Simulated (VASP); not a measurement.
Here is a VASP 6.6.1 calculation.

Contents of INCAR:

```
SYSTEM = Zn2SbO4
PREC     = Accurate       ! precision mode
ENCUT    = 600            ! plane-wave cutoff, eV
EDIFF    = 1E-6           ! SCF threshold, eV
ISMEAR   = 0              ! smearing method
SIGMA    = 0.2            ! smearing width, eV
LREAL    = .FALSE.        ! projectors in reciprocal space
LASPH    = .TRUE.         ! aspherical terms in the spheres
NELM     = 120            ! most SCF steps
ALGO     = Normal         ! electronic algorithm
ISIF     = 2              ! what is computed and relaxed
LWAVE    = .FALSE.        ! write WAVECAR
LCHARG   = .FALSE.        ! write CHGCAR
GGA      = PE             ! functional
NBANDS   = 36             ! bands
GGA_COMPAT= .FALSE.
```

KPOINTS

```
Automatic mesh
0
G
  4 4 4
  0 0 0
```

The input POSCAR:

```
Zn2SbO4
1.0
    0.0000000000      4.3578220783      4.3578220783
    4.3578220783      0.0000000000      4.3578220783
    4.3578220783      4.3578220783      0.0000000000
Zn Sb O
2 1 4
Direct
    0.7500000000      0.7500000000      0.7500000000
    0.5000000000      0.5000000000      0.5000000000
    0.2500000000      0.2500000000      0.2500000000
    0.3739890338      0.3739890338      0.3739890338
    0.3739890338      0.3739890338      0.8780328986
    0.3739890338      0.8780328986      0.3739890338
    0.8780328986      0.3739890338      0.3739890338
```

Potentials or basis: VASP PAW PBE potentials, release 64 (Zn, Sb, O).

Run with:

```bash
$ cat potpaw_PBE.64/Zn/POTCAR potpaw_PBE.64/Sb/POTCAR potpaw_PBE.64/O/POTCAR > POTCAR
$ mpirun -np 1 vasp_std > vasp.out
```

(1) Estimate the band gap on the k mesh.

(2) Predict the pressure.

(3) What does it give for the largest force?

Answers

(1) zero (an odd number of electrons rules out a gap without spin polarisation).

(2) 0.8 GPa.

(3) 0.192 eV/Å.

Caveat: spin-orbit coupling is left out, which moves the levels of the heavy elements; an odd number of electrons without spin polarisation forces a metal; a magnetic or distorted state may lie lower.

Run time: the PBE single point behind this (7 atoms in its input) took 4.6 min of wall time on one MPI rank of Intel Xeon 8481C. The host was shared with other jobs, which can slow a run.
